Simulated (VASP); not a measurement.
# K (P-1) in VASP: single point with PBE

Aim: the single point of K with PBE.

Everything below comes from runs of VASP 6.6.1. Logs are shortened: lines on timing, memory, paths and dates and some standing lists are left out, and cuts for length are marked.

## Step 1: The cell of the first run

The typed cell holds 2 atoms: a = 8.631 Å, b = 8.631 Å, c = 8.631 Å, α = 150.35°, β = 150.35°, γ = 42.42°.

## Step 2: Single point, PBE (atoms moved at random)

File INCAR:

```
PREC = Accurate
ENCUT = 520
EDIFF = 1E-6
ISMEAR = -1
SIGMA = 0.05
LREAL = F
LASPH = T
NELM = 80
ALGO = Fast
ISIF = 2
LWAVE = F
LCHARG = F
GGA = PE
NBANDS = 16
```

File KPOINTS:

```
Automatic mesh
0
Gamma
  9 9 9
```

File POSCAR:

```
K
1.0
   -2.2081090471      2.2081090471      8.0458679461
    2.2081090471     -2.2081090471      8.0458679461
    2.2081090471      2.2081090471     -8.0458679461
K
2
Direct
    0.4993260000      0.5157040000      0.0174310000
    0.2599020000      0.7444840000      0.5017180000
```

Potentials or basis: VASP PAW PBE potentials, release 64 (K_sv).

The run is started by

```
cat potpaw_PBE.64/K_sv/POTCAR > POTCAR
mpirun -np 1 vasp_std > vasp.out
```

OUTCAR:

```text
PREC = Accurate
   ENCUT = 520
   EDIFF = 1E-6
   ISMEAR = -1
   LREAL = F
   LASPH = T
   NELM = 80
   ISIF = 2
   GGA = PE

 ion  position               nearest neighbor table
   1  0.499  0.516  0.017-
   2  0.260  0.744  0.502-

  LATTYP: Found a body centered tetragonal cell.
 ALAT       =     4.4162180942
 C/A-ratio  =     3.6437819757

  Lattice vectors:

 A1 = (  -2.2081090471,   2.2081090471,   8.0458679461)
 A2 = (   2.2081090471,  -2.2081090471,   8.0458679461)
 A3 = (   2.2081090471,   2.2081090471,  -8.0458679461)

Analysis of symmetry for initial positions (statically):
=====================================================================
 Subroutine PRICEL returns:
 Original cell was already a primitive cell.

 Routine SETGRP: Setting up the symmetry group for a
 body centered tetragonal supercell.

 Subroutine GETGRP returns: Found  2 space group operations
 (whereof  1 operations were pure point group operations)
 out of a pool of 16 trial point group operations.

The static configuration has the point symmetry C_1 .
 The point group associated with its full space group is S_2 .

Analysis of symmetry for dynamics (positions and initial velocities):
=====================================================================
 Subroutine PRICEL returns:
 Original cell was already a primitive cell.

 Routine SETGRP: Setting up the symmetry group for a
 body centered tetragonal supercell.

 Subroutine GETGRP returns: Found  2 space group operations
 (whereof  1 operations were pure point group operations)
 out of a pool of 16 trial point group operations.

The dynamic configuration has the point symmetry C_1 .
 The point group associated with its full space group is S_2 .

 Subroutine INISYM returns: Found  2 space group operations
 (whereof  1 operations are pure point group operations),
 and found     1 'primitive' translations

----------------------------------------------------------------------------------------

                                     Primitive cell

  volume of cell :     156.9184

  direct lattice vectors                    reciprocal lattice vectors
    -2.208109047  2.208109047  8.045867946     0.000000000  0.226438092  0.062143700
     2.208109047 -2.208109047  8.045867946     0.226438092  0.000000000  0.062143700
     2.208109047  2.208109047 -8.045867946     0.226438092  0.226438092  0.000000000

  length of vectors
     8.630613080  8.630613080  8.630613080     0.234810666  0.234810666  0.320231821

  position of ions in fractional coordinates (direct lattice)
     0.499326000  0.515704000  0.017431000
     0.259902000  0.744484000  0.501718000

  ion indices of the primitive-cell ions
   primitive index   ion index
                 1           1
                 2           2

----------------------------------------------------------------------------------------

 KPOINTS: Automatic mesh

Automatic generation of k-mesh.
 Grid dimensions read from file:
 generate k-points for:    9    9    9

 Generating k-lattice:

  Cartesian coordinates                     Fractional coordinates (reciprocal lattice)
     0.000000000  0.025159788  0.006904856     0.111111111  0.000000000  0.000000000
     0.025159788  0.000000000  0.006904856     0.000000000  0.111111111  0.000000000
     0.025159788  0.025159788  0.000000000     0.000000000  0.000000000  0.111111111

  Length of vectors
     0.026090074  0.026090074  0.035581313

  Shift w.r.t. Gamma in fractional coordinates (k-lattice)
     0.000000000  0.000000000  0.000000000

 Subroutine IBZKPT returns following result:
 ===========================================

 Found    365 irreducible k-points:

 Following reciprocal coordinates:
            Coordinates               Weight
  0.000000  0.000000  0.000000      1.000000
  0.111111  0.000000  0.000000      2.000000
  0.000000  0.111111  0.000000      2.000000
  0.000000  0.111111 -0.111111      2.000000
  0.111111  0.000000 -0.111111      2.000000
  0.222222  0.000000  0.000000      2.000000
[... 16 lines left out ...]
 -0.000000  0.333333 -0.111111      2.000000
  0.111111  0.222222 -0.333333      2.000000
 [... further k-points ...]
   k-points           NKPTS =    365   k-points in BZ     NKDIM =    365   number of bands    NBANDS=     16
   number of dos      NEDOS =    301   number of ions     NIONS =      2
   total plane-waves  NPLWV = 262144
   dimension x,y,z NGX =    64 NGY =   64 NGZ =   64
   dimension x,y,z NGXF=   128 NGYF=  128 NGZF=  128
   ions per type =               2
   NGX,Y,Z   is equivalent  to a cutoff of  12.33, 12.33, 12.33 a.u.
   NGXF,Y,Z  is equivalent  to a cutoff of  24.66, 24.66, 24.66 a.u.
 SYSTEM =  unknown system
   PREC   = accura    normal or accurate (medium, high low for compatibility)
   ISTART =      0    job   : 0-new  1-cont  2-samecut
   ICHARG =      2    charge: 1-file 2-atom 10-const
   ISPIN  =      1    spin polarized calculation?
   LNONCOLLINEAR =      F non collinear calculations
   LSORBIT =      F    spin-orbit coupling
   LASPH  =      T    aspherical Exc in radial PAW
   ENCUT  =  520.0 eV  38.22 Ry    6.18 a.u.  16.05 16.05 16.05*2*pi/ulx,y,z
   NELM   =     80;   NELMIN=  2; NELMDL= -5     # of ELM steps
   EDIFF  = 0.1E-05   stopping-criterion for ELM
   LREAL  =      F    real-space projection
   EDIFFG = 0.1E-04   stopping-criterion for IOM
   NSW    =      0    number of steps for IOM
   IBRION =     -1    ionic relax: 0-MD 1-quasi-New 2-CG
   NFREE  =      0    steps in history (QN), initial steepest desc. (CG)
   ISIF   =      2    stress and relaxation
   ISYM   =      2    0-nonsym 1-usesym 2-fastsym
   POTIM  = 0.5000    time-step for ionic-motion
   TEBEG  =    0.0;   TEEND  =   0.0 temperature during run
   PSTRESS=    0.0 pullay stress
   NELECT =      18.0000    total number of electrons
   NUPDOWN=      -1.0000    fix difference up-down
   EMIN   =  10.00;   EMAX   =-10.00  energy-range for DOS
   EFERMI =   0.00;   METHOD = LEGACY
   ISMEAR =    -1;   SIGMA  =   0.05  broadening in eV -4-tet -1-fermi 0-gaus
   EFERMI_NEDOS =   21; number of points for ismear=-14 and -15
   IALGO  =     68    algorithm
   IMIX   =      4    mixing-type and parameters
     AMIX     =   0.40;   BMIX     =  1.00
     AMIX_MAG =   1.60;   BMIX_MAG =  1.00
  volume/ion in A,a.u.               =      78.46       529.47
  Fermi-wavevector in a.u.,A,eV,Ry     =   0.795440  1.503165  8.608754  0.632726
  Thomas-Fermi vector in A             =   1.901769
   LORBIT       =      0    0 simple, 1 ext, 2 COOP (PROOUT), +10 PAW based schemes
   GGA     = PE    functional components
   LHFCALC =     F    Hartree Fock is set to
   AEXX    =    0.0000 exact exchange contribution
   IVDW    =     0    specifies the selected vdW correction
   LEPSILON=     F    determine dielectric tensor
   LRPA    =     F    only Hartree local field effects (RPA)
 non-spin polarized calculation
 RMM-DIIS sequential band-by-band and
  energy-cutoff  :      520.00
  volume of cell :      156.92
 maximum number of plane-waves:      4246
   NGX = 33   NGY = 33   NGZ = 33

 number of electron      18.0000000 magnetization

 Free energy of the ion-electron system (eV)
  ---------------------------------------------------
  ext. energy  EPLUGINS =         0.00000000
  ---------------------------------------------------
  free energy    TOTEN  =        -1.97667629 eV

  energy without entropy =       -1.96355913  energy(sigma->0) =       -1.97011771

 E-fermi :  -0.2423     XC(G=0):  -5.4910

 val. band max:       -0.2469760065   @ k =   0.3333  -0.2222  -0.3333
 cond. band min:      -0.2331658285   @ k =   0.2222   0.4444   0.4444
 fundamental gap:      0.0138101781
 Fermi energy:        -0.2423129250

 k-point     1 :       0.0000    0.0000    0.0000
  band No.  band energies     occupation
      1     -32.5026      2.00000
      2     -32.4991      2.00000
      3     -16.0159      2.00000
      4     -15.9536      2.00000
      5     -15.9520      2.00000
      6     -15.9497      2.00000
[... 8 lines left out ...]
     15       4.6139      0.00000
     16       4.6295      0.00000

 k-point     2 :       0.1111    0.0000    0.0000
  band No.  band energies     occupation
      1     -32.5022      2.00000
      2     -32.4988      2.00000
      3     -16.0139      2.00000
      4     -15.9605      2.00000
      5     -15.9572      2.00000
      6     -15.9532      2.00000
[... 8 lines left out ...]
     15       4.2243      0.00000
     16       4.6344      0.00000

 k-point     3 :       0.0000    0.1111    0.0000
  band No.  band energies     occupation
      1     -32.5022      2.00000
      2     -32.4989      2.00000
      3     -16.0139      2.00000
      4     -15.9620      2.00000
      5     -15.9568      2.00000
      6     -15.9517      2.00000
[... 8 lines left out ...]
     15       4.2011      0.00000
     16       4.6185      0.00000

 k-point     4 :       0.0000    0.1111   -0.1111
  band No.  band energies     occupation
      1     -32.5022      2.00000
      2     -32.4989      2.00000
      3     -16.0137      2.00000
      4     -15.9605      2.00000
      5     -15.9572      2.00000
      6     -15.9532      2.00000
[... 8 lines left out ...]
     15       4.2277      0.00000
     16       4.5643      0.00000
[... 324 lines left out ...]
 k-point    22 :       0.2222    0.1111    0.0000
  band No.  band energies     occupation
      1     -32.5007      2.00000
      2     -32.4980      2.00000
      3     -16.0060      2.00000
      4     -15.9805      2.00000
      5     -15.9736      2.00000
      6     -15.9609      2.00000
[... 8 lines left out ...]
     15       3.7200      0.00000
     16       4.1213      0.00000

 k-point    23 :      -0.0000    0.3333   -0.1111
  band No.  band energies     occupation
      1     -32.5007      2.00000
      2     -32.4980      2.00000
      3     -16.0063      2.00000
      4     -15.9817      2.00000
      5     -15.9730      2.00000
      6     -15.9597      2.00000
[... 8 lines left out ...]
     15       3.6822      0.00000
     16       4.1496      0.00000

 k-point    24 :       0.1111    0.2222   -0.3333
  band No.  band energies     occupation
      1     -32.5006      2.00000
      2     -32.4980      2.00000
      3     -16.0043      2.00000
      4     -15.9808      2.00000
      5     -15.9738      2.00000
      6     -15.9615      2.00000
[... 8 lines left out ...]
     15       3.6680      0.00000
     16       4.1344      0.00000

 [... further k-points ...]

------------------------ aborting loop because EDIFF is reached ----------------------------------------

  FORCE on cell =-STRESS in cart. coord.  units (eV):
  Direction    XX          YY          ZZ          XY          YZ          ZX
  --------------------------------------------------------------------------------------
  -------------------------------------------------------------------------------------
  Total       -0.0191753     -0.0468793     -0.1117487      0.0002541     -0.0138952     -0.0417889
  in kB       -0.1957850     -0.4786494     -1.1409827      0.0025945     -0.1418732     -0.4266758
  external PRESSURE =      -0.6051390 kB  Pullay stress =       0.0000000 kB

 VOLUME and BASIS-vectors are now :
 -----------------------------------------------------------------------------
  energy-cutoff  :      520.00
  volume of cell :      156.92
      direct lattice vectors                 reciprocal lattice vectors
    -2.208109047  2.208109047  8.045867946     0.000000000  0.226438092  0.062143700
     2.208109047 -2.208109047  8.045867946     0.226438092  0.000000000  0.062143700
     2.208109047  2.208109047 -8.045867946     0.226438092  0.226438092  0.000000000

 POSITION                                       TOTAL-FORCE (eV/Angst)
 -----------------------------------------------------------------------------------
      0.07465      0.00233      8.02655        -0.002101      0.000255      0.016922
      2.17786      0.03784      4.04440         0.002101     -0.000255     -0.016922
 -----------------------------------------------------------------------------------
    total drift:                                0.000000      0.000000      0.000001

  FREE ENERGIE OF THE ION-ELECTRON SYSTEM (eV)
  ---------------------------------------------------
  free  energy   TOTEN  =        -1.9766762911 eV

  energy  without entropy=       -1.9635591272  energy(sigma->0) =       -1.97011771
```

Run time: 44 min. Hardware: 1 thread of Intel Xeon Platinum 8488C (Sapphire Rapids), shared host; peak memory 1.1 GiB.

Results:

```yaml
Free_energy: -1.9767 eV
Pressure: -0.1 GPa
Largest_force: 0.017 eV/Å
Band_gap_on_the_k_mesh: zero (bands 9 and 10 overlap by 2.47 eV)
```

Forces in eV/Å, atoms in the order of the input:
```
K   -0.002  0.000  0.017
K    0.002  0.000 -0.017
```

Stress tensor (GPa, compression positive):
```
-0.02  0.00 -0.04
 0.00 -0.05 -0.01
-0.04 -0.01 -0.11
```

Levels at points of the mesh, in eV from the Fermi level:
| k point | band 6 | band 7 | band 8 | band 9 | band 10 | band 11 | band 12 | band 13 |
| --- | --- | --- | --- | --- | --- | --- | --- | --- |
| (0.00, 0.00, 0.00) | -15.71 | -15.71 | -15.71 | -2.07 | 0.23 | 0.41 | 3.15 | 3.15 |

Caveat: the cell differs from its parent crystal (atoms moved at random).
